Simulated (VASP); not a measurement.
**Be3ZnSe4: relaxation of cell and atoms with PBE**

The system is Be3ZnSe4.

```
Be Zn Se
1.0
     5.38381    0.00000    0.00000
     0.00000    5.38381    0.00000
     0.00000    0.00000    5.38381
Be Zn Se
3 1 4
Direct
  0.00000 0.00000 0.50000
  0.00000 0.50000 0.00000
  0.50000 0.00000 0.00000
  0.50000 0.50000 0.50000
  0.75633 0.75633 0.24367
  0.75633 0.24367 0.75633
  0.24367 0.75633 0.75633
  0.24367 0.24367 0.24367
```

The cell was generated, and may not be a known phase.

```
Program                : VASP 6.6.1
Task                   : relaxation of cell and atoms
Functional             : PBE
Potentials or basis    : VASP PAW PBE potentials, release 64 (Be, Zn, Se)
Cutoff                 : 600 eV
k mesh                 : 2 × 2 × 2
Occupations            : gaussian, width 0.15 eV
Spin                   : no spin polarisation
Dipole correction      : no
Further INCAR settings : ALGO = Normal; EDIFF = 1e-07; IBRION = 2; EDIFFG = -0.08; NSW = 36; ISIF = 3
```

```
Relaxed volume                        : 19.01 Å³/atom
Relaxed cell                          : a = 5.338 Å, b = 5.338 Å, c = 5.338 Å, α = 90.00°, β = 90.00°, γ = 90.00°
Space group after relaxing (to 0.1 Å) : P-43m (No. 215)
Energy gained by relaxing             : 14.9 meV/atom
Ionic steps                           : 4
Pressure after relaxing               : -0.1 GPa
Largest force after relaxing          : 0.020 eV/Å
Band gap on the k mesh                : 2.75 eV
```

Forces in eV/Å, atoms in the order of the input:
```
Be   0.000  0.000  0.000
Be   0.000  0.000  0.000
Be   0.000  0.000  0.000
Zn   0.000  0.000  0.000
Se  -0.012 -0.012  0.012
Se  -0.012  0.012 -0.012
Se   0.012 -0.012 -0.012
Se   0.012  0.012  0.012
```

Step by step:
| step | energy change (eV) | largest force (eV/Å) | pressure (GPa) | volume (Å³) |
| --- | --- | --- | --- | --- |
| 1 | 0.0000 | 0.8146 | -1.41 | 156.05 |
| 2 | -0.1064 | 0.3055 | -0.05 | 152.19 |
| 3 | -0.1166 | 0.0837 | 0.60 | 150.59 |
| 4 | -0.1195 | 0.0200 | -0.13 | 152.07 |

Final structure:
```yaml
crystal:
  lattice:
    - [5.33761, 0.00000, 0.00000]
    - [0.00000, 5.33761, 0.00000]
    - [0.00000, 0.00000, 5.33761]
  atoms:
    - { symbol: Be, position: [0.00000, 0.00000, 0.50000] }
    - { symbol: Be, position: [0.00000, 0.50000, 0.00000] }
    - { symbol: Be, position: [0.50000, 0.00000, 0.00000] }
    - { symbol: Zn, position: [0.50000, 0.50000, 0.50000] }
    - { symbol: Se, position: [0.76304, 0.76304, 0.23696] }
    - { symbol: Se, position: [0.76304, 0.23696, 0.76304] }
    - { symbol: Se, position: [0.23696, 0.76304, 0.76304] }
    - { symbol: Se, position: [0.23696, 0.23696, 0.23696] }
```

Levels at points of the mesh, in eV from the valence-band top:
```
           k point  band 18  band 19  band 20  band 21  band 22  band 23  band 24  band 25
(0.00, 0.00, 0.00)    -2.39     0.00     0.00     0.00     2.75     2.75     2.75     2.89
(0.50, 0.00, 0.00)    -1.73    -1.73    -1.13    -1.13     3.51     4.03     4.90     5.10
(0.50, 0.50, 0.00)    -1.58    -1.07    -0.78    -0.78     4.45     4.60     4.60     5.29
(0.50, 0.50, 0.50)    -1.18    -0.57    -0.57    -0.57     3.04     3.78     3.78     3.78
```

Run time: 120 s on 1 thread of Intel(R) Xeon(R) Processor (Emerald Rapids), with other jobs on the host, peak memory 0.35 GiB.

Caveat: the k points lie up to 0.59 Å⁻¹ apart in the final cell. A k mesh can miss the band edges.
